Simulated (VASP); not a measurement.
**TiCo3H: single point with r2SCAN**

The system is TiCo3H.

```
Ti Co H
1.0
     3.61388    0.00000    0.00000
     0.00000    3.61388    0.00000
     0.00000    0.00000    3.61388
Ti Co H
1 3 1
Cartesian
  0.0000 0.0000 0.0000
  0.0000 1.8069 1.8069
  1.8069 3.6139 1.8069
  1.8069 1.8069 3.6139
  1.8069 1.8069 1.8069
```

```json
{
  "Program": "VASP 6.6.1",
  "Task": "single point",
  "Functional": "r2SCAN",
  "Potentials or basis": "VASP PAW PBE potentials, release 64 (Ti_sv, Co, H)",
  "Cutoff": "520 eV",
  "k mesh": "8 × 8 × 8",
  "Occupations": "gaussian, width 0.1 eV",
  "Spin": "collinear spin, ferrimagnetic start",
  "Starting moments": "[-0.58, 0.98, 0.98, 0.98, 0.0] μB"
}
```

```json
{"Pressure": "-4.9 GPa", "Band gap on the k mesh": "zero (filled and empty bands overlap)", "Net moment": "0.00 μB per cell", "Valence electrons inside the program's atomic spheres": "Ti 10.30; Co 8.48; H 0.56"}
```

Levels at points of the mesh, in eV from the Fermi level:
Spin up:
```tsv
k point	band 18	band 19	band 20	band 21	band 22	band 23
(0.00, 0.00, 0.00)	0.55	0.55	0.55	2.38	2.38	2.55
(0.50, 0.00, 0.00)	-0.78	-0.71	-0.24	0.56	1.06	1.06
(0.50, 0.50, 0.00)	-1.26	-0.94	-0.64	-0.47	1.58	1.58
(0.50, 0.50, 0.50)	0.37	0.37	0.37	0.40	0.40	0.40
```
Spin down:
```tsv
k point	band 16	band 17	band 18	band 19	band 20	band 21	band 22	band 23	band 24	band 25
(0.00, 0.00, 0.00)	-0.48	0.38	0.55	0.55	0.55	2.38	2.38	2.55	2.55	2.55
(0.50, 0.00, 0.00)	-1.23	-0.78	-0.78	-0.70	-0.24	0.55	1.06	1.06	1.85	2.38
(0.50, 0.50, 0.00)	-1.41	-1.26	-1.26	-0.94	-0.64	-0.48	1.58	1.58	1.84	1.84
(0.50, 0.50, 0.50)	-1.15	-1.15	0.37	0.37	0.37	0.40	0.40	0.40	1.92	1.92
```

Wall time 7.3 min on 1 thread of AMD EPYC 9R45 96-Core Processor (Zen 5), with other jobs on the host, peak memory 0.21 GiB.

Caveat: the cell stands under tension; the moments typed at the start vanished in this run; the PAW data sets were made with another functional, which shifts forces and pressure a little.
